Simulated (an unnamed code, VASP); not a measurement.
KCl: VASP beside the unnamed code

```
CELL_PARAMETERS angstrom
0.00000 -3.30143 -2.96650
-3.30143 0.00000 -2.96650
3.30143 3.30143 -5.93300
ATOMIC_POSITIONS crystal
K 0.96865 0.04042 0.00000
K 0.53135 0.45958 0.50000
Cl 0.75000 0.75000 0.75000
Cl 0.25000 0.25000 0.25000
```

Change from the starting cell: mode 4 frozen in at -0.166 Å, strain +e along z and -e/2 along x and y -0.0700.

Alike in both runs: task single point; functional PBE; k mesh 6 × 6 × 6; occupations gaussian, width 0.05 eV; no spin polarisation.

|  | VASP | unnamed code |
| --- | --- | --- |
| version | VASP 6.6.1 | unnamed code |
| potentials or method | VASP PAW PBE potentials, release 64 (K_sv, Cl) | scalar-relativistic, plane waves, PAW |
| plane-wave cutoff (eV) | 520 | 420 |
| valence electrons in the cell | 32 | 32 |

VASP gave:

- gap on the k mesh at the Fermi level (eV): 4.99
- least direct gap on the mesh (eV): 4.99
- pressure (GPa): 0.8
- traceless stress, the component that is largest in VASP (GPa): 2.72
- rms of the force components (eV/Å): 0.057

Problem. What did the unnamed code give for the same quantities?

Solution. gap on the k mesh at the Fermi level (eV): 4.99; least direct gap on the mesh (eV): 4.99; pressure (GPa): 0.8; traceless stress, the component that is largest in VASP (GPa): 2.67; rms of the force components (eV/Å): 0.056.

Atom by atom the forces differ by 0.001 eV/Å (rms over components).

Cost of the runs:

|  | VASP | unnamed code |
| --- | --- | --- |
| wall time | not given | 28 s |
| run on | 1 core | 1 thread |
| processor | Intel Xeon Platinum 8488C (Sapphire Rapids) | Arm Neoverse N1 |
| launch command | `mpirun -np 1 vasp_std > vasp.out` | `dft run input.yaml --threads 1 --pin off --max-ram 2048MiB --backend cpu --events-out ev --progress --plain --runs-dir out` |

Each run was timed once on a shared host, so it is rough. A time includes anything else that the run computed. The unnamed code was a development build. These times show the scale of the cost.
